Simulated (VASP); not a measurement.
Ba2HgW2, 5 atoms in the cell. Symmetry: P4/mmm, No. 123, tetragonal system. The conventional cell has a = 6.029 Å, b = 6.029 Å, c = 5.255 Å, α = 90.00°, β = 90.00°, γ = 90.00°. Ba (site symmetry mmm) has 2 W at 2.63 Å and 2 Hg at 3.01 Å within 3.5 Å. Within 4.0 Å of Hg (site symmetry 4/mmm) lie 4 Ba at 3.01 Å and 8 W at 4.00 Å. Within 3.5 Å of W (site symmetry mmm) lie 2 Ba at 2.63 Å. The cell was generated, and may not be a known phase.

```yaml
Program: VASP 6.6.1
Task: single point
Functional: PBE
Potentials_or_basis: VASP PAW PBE potentials, release 64 (Ba_sv, Hg, W_sv)
Cutoff: 500 eV
k_mesh: 3 × 3 × 3
Occupations: gaussian, width 0.2 eV
Spin: no spin polarisation
Dipole_correction: no
Further_INCAR_settings: ALGO = Normal; EDIFF = 1e-06; NBANDS = 38
```

Potentials or basis: VASP PAW PBE potentials, release 64 (Ba_sv, Hg, W_sv).

Command:

```sh
$ cat potpaw_PBE.64/Ba_sv/POTCAR potpaw_PBE.64/Hg/POTCAR potpaw_PBE.64/W_sv/POTCAR > POTCAR
$ mpirun -np 1 vasp_std > vasp.out
```

Hardware: 1 thread of Intel Xeon 8481C, with other jobs on the host.

Task: How long does it take, and how much memory?

Result: Run time: 51 s on 1 thread of Intel Xeon 8481C (shared host), peak memory 0.3 GiB. Counts: scf iterations 15, k points 6.
